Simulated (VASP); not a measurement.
CdSiP2:

```
Cd Si P
1.0
    -2.86225    2.86225    5.28974
     2.86225   -2.86225    5.28974
     2.86225    2.86225   -5.28974
Cd Si P
2 2 4
Direct
  0.75000 0.25000 0.50000
  0.00000 0.00000 0.00000
  0.50000 0.50000 0.00000
  0.25000 0.75000 0.50000
  0.87500 0.82939 0.45439
  0.17061 0.62500 0.04561
  0.37500 0.42061 0.54561
  0.57939 0.12500 0.95439
```

| Item | Value |
| --- | --- |
| Program | VASP 6.6.1 |
| Task | relaxation of cell and atoms |
| Functional | LDA |
| Potentials or basis | VASP PAW LDA potentials, release 64 (Cd, Si, P) |
| Cutoff | 500 eV |
| k mesh | 6 × 6 × 6 |
| Occupations | fermi-dirac, width 0.02 eV |
| Spin | no spin polarisation |

At the start: pressure -4.4 GPa; volume 21.67 Å³/atom.

**Question.** Where does the relaxation end?

**Answer.** Over 10 steps the energy falls by 18.4 meV/atom and the volume is 20.47 Å³/atom (-5.5 %); space group I-42d (No. 122, to 0.1 Å) before and after.

The path:
```csv
step,energy change (eV),largest force (eV/Å),pressure (GPa),volume (Å³)
1,0.0000,0.1429,-4.36,173.34
2,-0.0993,0.2115,2.86,158.96
3,-0.1397,0.1885,0.05,163.74
4,-0.1449,0.0881,0.04,163.71
5,-0.1465,0.0100,0.02,163.67
6,-0.1468,0.0066,-0.01,163.73
7,-0.1470,0.0022,-0.05,163.82
8,-0.1470,0.0013,-0.06,163.84
9,-0.1469,0.0028,0.08,163.59
10,-0.1470,0.0004,0.00,163.74
```

Final structure:
```
CELL_PARAMETERS angstrom
-2.79745 2.79745 5.23070
2.79745 -2.79745 5.23070
2.79745 2.79745 -5.23070
ATOMIC_POSITIONS crystal
Cd 0.75000 0.25000 0.50000
Cd 0.00000 0.00000 0.00000
Si 0.50000 0.50000 0.00000
Si 0.25000 0.75000 0.50000
P 0.87500 0.83311 0.45811
P 0.16689 0.62500 0.04189
P 0.37500 0.41689 0.54189
P 0.58311 0.12500 0.95811
```

Cost: the LDA cell relaxation behind this (8 atoms in its input) took 31 min of wall time on one MPI rank of virtual AMD Turin. Launch command: `mpirun -np 1 vasp_std > vasp.out`. The host was shared with other jobs, which can slow a run.
